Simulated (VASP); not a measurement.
Wanted: the native input for a VASP 6.6.1 run.

| Item | Value |
| --- | --- |
| Task | single point |
| Functional | PBE |
| Potentials or basis | VASP PAW PBE potentials, release 64 (Ge_d) |
| Cutoff | 520 eV |
| k mesh | 8 × 8 × 8 |
| Occupations | gaussian, width 0.1 eV |
| Spin | no spin polarisation |
| Dipole correction | no |
| k mesh for the DOS | 12 × 12 × 12 |
| Occupations for the DOS | tetrahedron |
| Further INCAR settings | ALGO = Fast; EDIFF = 1e-06; NBANDS = 51 |

The system is Ge.

```xyz
6
Lattice="-3.5528 3.5528 3.5528 3.5528 -3.5528 3.5528 3.5528 3.5528 -3.5528" Properties=species:S:1:pos:R:3 pbc="T T T"
Ge    1.7764    0.0000    3.5528
Ge    0.0000    3.5528    1.7764
Ge    0.0000    1.7764    3.5528
Ge    1.7764    3.5528    0.0000
Ge    3.5528    0.0000    1.7764
Ge    3.5528    1.7764    0.0000
```

This isn't the form of Ge at room conditions, which is diamond.

The input as run:

POSCAR

```
Ge
1.0
   -3.5528161067      3.5528161067      3.5528161067
    3.5528161067     -3.5528161067      3.5528161067
    3.5528161067      3.5528161067     -3.5528161067
Ge
6
Direct
    0.5000000000      0.7500000000      0.2500000000
    0.7500000000      0.2500000000      0.5000000000
    0.7500000000      0.5000000000      0.2500000000
    0.5000000000      0.2500000000      0.7500000000
    0.2500000000      0.7500000000      0.5000000000
    0.2500000000      0.5000000000      0.7500000000
```

INCAR.step1

```
PREC = Accurate
ENCUT = 520
EDIFF = 1E-6
ISMEAR = 0
SIGMA = 0.1
LREAL = False
LASPH = True
NELM = 80
ALGO = Fast
ISIF = 2
LWAVE = False
LCHARG = True
GGA = PE
NBANDS = 51
```

KPOINTS.step1

```
regular mesh
0
Gamma
  8 8 8
```

INCAR.step2

```
PREC = Accurate
ENCUT = 520
EDIFF = 1E-6
ISMEAR = -5
SIGMA = 0.1
LREAL = False
LASPH = True
NELM = 80
ALGO = Fast
ISIF = 2
LWAVE = False
LCHARG = False
GGA = PE
LORBIT = 11
NBANDS = 51
NEDOS = 2001
ICHARG = 11
```

KPOINTS.step2

```
regular mesh
0
Gamma
  12 12 12
```

Potentials or basis: VASP PAW PBE potentials, release 64 (Ge_d).

Run with:

```sh
$ cat potpaw_PBE.64/Ge_d/POTCAR > POTCAR
$ cp INCAR.step1 INCAR
$ cp KPOINTS.step1 KPOINTS
$ mpirun -np 1 vasp_std > vasp.out
$ cp INCAR.step2 INCAR
$ cp KPOINTS.step2 KPOINTS
$ mpirun -np 1 vasp_std > vasp.out
```

It gave:

- Valence electrons inside the program's atomic spheres: Ge 12.34

Run time: 18 min on 1 thread of Oxide Virtual Turin-like Processor, with other jobs on the host, peak memory 0.56 GiB.
